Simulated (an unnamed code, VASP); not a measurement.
## HfO2 in VASP and in the unnamed code

POSCAR

```
HfO2
1.0
    5.0803194000      0.0000000000      0.0000000000
    0.0000000000      5.1648674500      0.0000000000
    0.0000000000      0.0000000000      4.8908836500
Hf O
4 8
Direct
    0.2774091800      0.2817995800      0.7279320600
    0.7774091800      0.2182004200      0.2720679400
    0.7225908200      0.7182004200      0.7279320600
    0.2225908200      0.7817995800      0.2720679400
    0.5000000000      0.5000000000      0.4243750100
    0.0000000000      0.0000000000      0.5756249900
    0.5000000000      0.0000000000      0.5109455500
    0.0000000000      0.5000000000      0.4890544500
    0.3131846800      0.6636487800      0.8954653800
    0.8131846800      0.8363512200      0.1045346200
    0.6868153200      0.3363512200      0.8954653800
    0.1868153200      0.1636487800      0.1045346200
```

The input INCAR.step1:

```
PREC     = Accurate       # precision mode
ENCUT    = 520            # plane-wave cutoff, eV
ISMEAR   = -1             # smearing method
SIGMA    = 0.02           # smearing width, eV
LREAL    = F              # projectors in reciprocal space
LASPH    = T              # aspherical terms in the spheres
NELM     = 100            # most SCF steps
NBANDS   = 56             # bands
GGA      = PE             # functional
ALGO     = Normal         # electronic algorithm
EDIFF    = 1E-4           # SCF threshold, eV
LWAVE    = T              # write WAVECAR
LCHARG   = F              # write CHGCAR
```

INCAR.step2

```
PREC     = Accurate       # precision mode
ENCUT    = 520            # plane-wave cutoff, eV
EDIFF    = 1E-8           # SCF threshold, eV
ISMEAR   = -1             # smearing method
SIGMA    = 0.02           # smearing width, eV
LREAL    = F              # projectors in reciprocal space
LASPH    = T              # aspherical terms in the spheres
NELM     = 100            # most SCF steps
ALGO     = Normal         # electronic algorithm
ISIF     = 2              # what is computed and relaxed
LWAVE    = F              # write WAVECAR
LCHARG   = F              # write CHGCAR
METAGGA  = R2SCAN         # meta-GGA
LMIXTAU  = T            
LEFG     = T            
NBANDS   = 56             # bands
ISTART   = 1
```

Contents of KPOINTS:

```
Automatic mesh
0
Gamma
  4 4 4
```

Input for the unnamed code:

```yaml
crystal:
  lattice:
    - [5.0803194, 0.0, 0.0]
    - [0.0, 5.16486745, 0.0]
    - [0.0, 0.0, 4.89088365]
  atoms:
    - { symbol: Hf, position: [0.27740918, 0.28179958, 0.72793206] }
    - { symbol: Hf, position: [0.77740918, 0.21820042, 0.27206794] }
    - { symbol: Hf, position: [0.72259082, 0.71820042, 0.72793206] }
    - { symbol: Hf, position: [0.22259082, 0.78179958, 0.27206794] }
    - { symbol: O, position: [0.5, 0.5, 0.42437501] }
    - { symbol: O, position: [0.0, 0.0, 0.57562499] }
    - { symbol: O, position: [0.5, 0.0, 0.51094555] }
    - { symbol: O, position: [0.0, 0.5, 0.48905445] }
    - { symbol: O, position: [0.31318468, 0.66364878, 0.89546538] }
    - { symbol: O, position: [0.81318468, 0.83635122, 0.10453462] }
    - { symbol: O, position: [0.68681532, 0.33635122, 0.89546538] }
    - { symbol: O, position: [0.18681532, 0.16364878, 0.10453462] }
kpoints:
  mp_grid: { grid: [4, 4, 4] }
scf:
  occupations: { method: fermi_dirac, width: 0.02 }
hamiltonian:
  xc: r2scan
  pseudopotentials: { kind: paw, frozen_core: stored }
output:
  forces: true
  stress: true
  populations: true
  efg: { quadrupole_moments_barn: { Hf: 3.365, O: -0.02558 } }
```

Alike in both runs: task electric field gradients; functional r2SCAN; k mesh 4 × 4 × 4; occupations fermi-dirac, width 0.02 eV; no spin polarisation.

```csv
,VASP,unnamed code
version,VASP 6.6.1,unnamed code
potentials or method,"VASP PAW PBE potentials, release 64 (Hf_pv, O)","plane-wave PAW, scalar-relativistic"
plane-wave cutoff (eV),520,500
valence electrons in the cell,88,152
```

|  | VASP | unnamed code | unnamed code less VASP |
| --- | --- | --- | --- |
| gap on the k mesh at the Fermi level (eV) | 4.35 | 4.38 | +0.034 |
| pressure (GPa) | 0.3 | 4.0 | +3.62 |
| traceless stress, the component that is largest in VASP (GPa) | -0.02 | -0.29 | -0.267 |
| rms of the force components (eV/Å) | 0.007 | 0.042 | +0.0352 |
| size of Vzz on the site where it differs most (V/Å²) | 186.6 | 213.4 | +26.77 |

VASP's potentials were made for PBE, not for r2SCAN. Atom by atom the forces differ by 0.044 eV/Å (rms over components). VASP's potentials hold 88 valence electrons a cell and the unnamed code's 152, so a difference there can come from the potentials and not from the codes.

Spin-orbit coupling is off throughout.

Time and hardware:

|  | VASP | unnamed code |
| --- | --- | --- |
| wall time | not given | 65 s |
| run on | 1 core | 1 thread |
| processor | AMD EPYC 9R45 (Zen 5) | Intel Xeon Platinum 8259CL (Skylake/Cascade Lake) |
| launch command | `mpirun -np 1 vasp_std > vasp.out` | `dft run input.yaml --threads 1 --pin off --max-ram 3072MiB --backend cpu --events-out ev --progress --plain --runs-dir out` |

Each run was timed once on a host shared with other jobs, which can slow it. A run may also have computed things that aren't shown. The unnamed code was a development build. These times show the scale of the cost.
